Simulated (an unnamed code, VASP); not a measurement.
**ZnSe: VASP beside the unnamed code**

```
Zn Se
1.0
     3.85476    0.00000    0.00000
     0.00000    3.85476    0.00000
     0.00000    0.00000    5.08749
Zn Se
2 2
Direct
  0.00000 0.00000 0.00000
  0.50000 0.50000 0.00000
  0.00000 0.50000 0.27967
  0.50000 0.00000 0.72033
```

Alike in both runs: task single point; functional LDA; k mesh 8 × 8 × 6; occupations gaussian, width 0.05 eV; no spin polarisation.

```csv
,VASP,unnamed code
version,VASP 6.6.1,unnamed code
potentials or method,"VASP PAW LDA potentials, release 64 (Zn, Se)","scalar-relativistic, plane waves, PAW"
plane-wave cutoff (eV),520,520
valence electrons in the cell,36,56
```

The unnamed code gave:

- gap on the k mesh at the Fermi level (eV): 1.61
- least direct gap on the mesh (eV): 1.61
- pressure (GPa): 9.0
- traceless stress, the component that is largest in VASP (GPa): -0.42
- rms of the force components (eV/Å): 0.475

Which values does VASP return?

gap on the k mesh at the Fermi level (eV): 1.61; least direct gap on the mesh (eV): 1.61; pressure (GPa): 9.6; traceless stress, the component that is largest in VASP (GPa): -0.47; rms of the force components (eV/Å): 0.512.

LDA's correlation is that of Perdew and Zunger in VASP and of Perdew and Wang (1992) in the unnamed code. Atom by atom the forces differ by 0.037 eV/Å (rms over components). VASP's potentials hold 36 valence electrons a cell and the unnamed code's 56, so a difference there can come from the potentials and not from the codes.

Run times:

|  | VASP | unnamed code |
| --- | --- | --- |
| wall time | not given | 9.4 s |
| run on | 1 core | 1 thread |
| processor | AMD EPYC 9R45 (Zen 5) | Intel Xeon Platinum 8259CL (Skylake/Cascade Lake) |
| launch command | `mpirun -np 1 vasp_std > vasp.out` | `dft run input.yaml --threads 1 --pin off --max-ram 2048MiB --backend cpu --events-out ev --progress --plain --runs-dir out` |

Each time is that of a single run on a host shared with other jobs, which can slow it. A time includes anything else that the run computed. The unnamed code was a development build.
